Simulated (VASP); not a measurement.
# Cd3CuO (P4/mmm) in VASP: further runs, part 2 of 2

VASP 6.6.1. The steps go on from the part before.

## 3. Relaxation of cell and atoms, PBE, collinear spin

This run uses another cell than the first one, of 17.86 Å³/atom.

Input file INCAR:

```
SYSTEM = Cd3CuO
PREC     = Accurate       ! precision mode
ENCUT    = 600            ! plane-wave cutoff, eV
EDIFF    = 1E-6           ! SCF threshold, eV
ISMEAR   = 0              ! smearing method
SIGMA    = 0.2            ! smearing width, eV
LREAL    = .FALSE.        ! projectors in reciprocal space
LASPH    = .TRUE.         ! aspherical terms in the spheres
NELM     = 150            ! most SCF steps
ALGO     = Normal         ! electronic algorithm
ISIF     = 3              ! what is computed and relaxed
LWAVE    = .FALSE.        ! write WAVECAR
LCHARG   = .FALSE.        ! write CHGCAR
ISPIN    = 2              ! spin polarisation
MAGMOM   = 0 0 0 1 0      ! initial moments
LORBIT   = 11             ! projections on sites
LMAXMIX  = 4              ! l up to which the mixer works
GGA      = PE             ! functional
IBRION   = 2              ! ionic algorithm
NSW      = 36             ! ionic steps
EDIFFG   = -0.08          ! ionic threshold
```

Input file KPOINTS:

```
Automatic mesh
0
G
  5 5 2
  0 0 0
```

Input file POSCAR:

```
Cd3CuO
1.0
    3.3200000000      0.0000000000      0.0000000000
    0.0000000000      3.3200000000      0.0000000000
    0.0000000000      0.0000000000      8.1000000000
Cd Cu O
3 1 1
Direct
    0.5000000000      0.5000000000      0.7150000000
    0.5000000000      0.5000000000      0.2850000000
    0.0000000000      0.0000000000      0.0000000000
    0.0000000000      0.0000000000      0.5000000000
    0.5000000000      0.5000000000      0.0000000000
```

Potentials or basis: VASP PAW PBE potentials, release 64 (Cd, Cu, O).

Launch:

```
> cat potpaw_PBE.64/Cd/POTCAR potpaw_PBE.64/Cu/POTCAR potpaw_PBE.64/O/POTCAR > POTCAR
> mpirun -np 1 vasp_std > vasp.out
```

OUTCAR:

```text
SYSTEM = Cd3CuO
   PREC = Accurate
   ENCUT = 600
   EDIFF = 1E-6
   ISMEAR = 0
   LREAL = .FALSE.
   LASPH = .TRUE.
   NELM = 150
   ISIF = 3
   ISPIN = 2
   LORBIT = 11
   GGA = PE
   IBRION = 2
   NSW = 36
   EDIFFG = -0.08

 ion  position               nearest neighbor table
   1  0.500  0.500  0.715-   5 2.31   4 2.92   4 2.92   4 2.92   4 2.92   3 3.29   3 3.29   3 3.29
                             3 3.29   2 3.48
   2  0.500  0.500  0.285-   5 2.31   4 2.92   4 2.92   4 2.92   4 2.92   3 3.29   3 3.29   3 3.29
                             3 3.29   1 3.48
   3  0.000  0.000  0.000-   5 2.35   5 2.35   5 2.35   5 2.35   2 3.29   2 3.29   1 3.29   2 3.29
                             1 3.29   1 3.29   2 3.29   1 3.29
   4  0.000  0.000  0.500-   1 2.92   2 2.92   1 2.92   2 2.92   1 2.92   2 2.92   1 2.92   2 2.92

   5  0.500  0.500  0.000-   1 2.31   2 2.31   3 2.35   3 2.35   3 2.35   3 2.35

[... 459 lines left out ...]
  band No.  band energies     occupation
      1     -15.4455      1.00000
      2      -5.8695      1.00000
      3      -5.7297      1.00000
      4      -5.7113      1.00000
      5      -5.6190      1.00000
      6      -5.4840      1.00000
[... 409 lines left out ...]
     31       7.1527      0.00000
     32       7.6509      0.00000
 Fermi energy:         3.3587289142

 spin component 2

 k-point     1 :       0.0000    0.0000    0.0000
  band No.  band energies     occupation
      1     -15.4455      1.00000
      2      -5.8695      1.00000
      3      -5.7297      1.00000
      4      -5.7113      1.00000
      5      -5.6190      1.00000
      6      -5.4840      1.00000
[... 441 lines left out ...]
  FREE ENERGIE OF THE ION-ELECTRON SYSTEM (eV)
  ---------------------------------------------------
  free  energy   TOTEN  =       -12.3751082374 eV

  energy  without entropy=      -12.3543590915  energy(sigma->0) =      -12.36473366

 reached required accuracy - stopping structural energy minimisation

 total charge

# of ion       s       p       d       tot
------------------------------------------
    1        0.507   0.283   9.506  10.295
    2        0.507   0.283   9.506  10.295
    3        0.374   0.233   9.609  10.216
    4        0.403   0.270   9.207   9.881
    5        1.591   3.312   0.000   4.903
--------------------------------------------------
tot          3.382   4.381  37.828  45.590

 magnetization (x)

# of ion       s       p       d       tot
------------------------------------------
    1        0.000   0.000   0.000   0.000
    2        0.000   0.000   0.000   0.000
    3       -0.000   0.000  -0.000  -0.000
    4       -0.000  -0.000   0.000  -0.000
    5       -0.000  -0.000   0.000  -0.000
--------------------------------------------------
tot         -0.000  -0.000   0.000   0.000
```

OSZICAR:

```text
N       E                     dE             d eps       ncg     rms          rms(c)
DAV:   1     0.542631648630E+03    0.54263E+03   -0.29704E+04  1544   0.217E+03
DAV:   2     0.328498325829E+02   -0.50978E+03   -0.49070E+03  1568   0.498E+02
DAV:   3    -0.133903245377E+02   -0.46240E+02   -0.45079E+02  1952   0.153E+02
DAV:   4    -0.148003871581E+02   -0.14101E+01   -0.14062E+01  1640   0.253E+01
[... 71 lines left out ...]
DAV:   5    -0.123751775881E+02    0.50626E-03   -0.89595E-04  1896   0.282E-01    0.837E-02
DAV:   6    -0.123751033572E+02    0.74231E-04   -0.27648E-04  1984   0.207E-01    0.315E-02
DAV:   7    -0.123751087521E+02   -0.53949E-05   -0.45276E-05  1704   0.602E-02    0.144E-02
DAV:   8    -0.123751082374E+02    0.51463E-06   -0.42000E-06  1424   0.205E-02
   7 F= -.12375108E+02 E0= -.12364734E+02  d E =-.166448E-02  mag=    -0.0000
```

Run time: 15 min. Hardware: 1 thread of Intel Xeon 8259CL, shared host; peak memory 0.31 GiB.

What came out:

| Item | Value |
| --- | --- |
| Free energy | -12.3751 eV |
| Relaxed volume | 17.54 Å³/atom |
| Relaxed cell | a = 3.286 Å, b = 3.286 Å, c = 8.122 Å, α = 90.00°, β = 90.00°, γ = 90.00° |
| Space group after relaxing (to 0.1 Å) | P4/mmm (No. 123) |
| Energy gained by relaxing | 62.0 meV/atom |
| Ionic steps | 7 |
| Pressure after relaxing | -0.2 GPa |
| Net moment | 0.00 μB per cell |
| Valence electrons inside the program's atomic spheres | Cd 10.29, 10.22 (each value once); Cu 9.88; O 4.90 |

Stress tensor (GPa, compression positive):
```
-0.09  0.00  0.00
 0.00 -0.09  0.00
 0.00  0.00 -0.34
```

Step by step:
| step | energy change (eV) | largest force (eV/Å) | pressure (GPa) | volume (Å³) |
| --- | --- | --- | --- | --- |
| 1 | 0.0000 | 1.4599 | -0.56 | 89.28 |
| 2 | -0.1752 | 0.9393 | -0.59 | 88.48 |
| 3 | -0.3023 | 0.1450 | 0.58 | 87.09 |
| 4 | -0.3035 | 0.0667 | 0.77 | 86.94 |
| 5 | -0.3080 | 0.0230 | -0.64 | 88.36 |
| 6 | -0.3085 | 0.0338 | -0.35 | 88.01 |
| 7 | -0.3102 | 0.0005 | -0.17 | 87.68 |

Final structure:
```xyz
5
Lattice="3.2858 0.0000 0.0000 0.0000 3.2858 0.0000 0.0000 0.0000 8.1216" Properties=species:S:1:pos:R:3 pbc="T T T"
Cd    1.6429    1.6429    5.5909
Cd    1.6429    1.6429    2.5307
Cd    0.0000    0.0000    0.0000
Cu    0.0000    0.0000    4.0608
O     1.6429    1.6429    0.0000
```

Caveat: the k points lie up to 0.39 Å⁻¹ apart in the final cell.
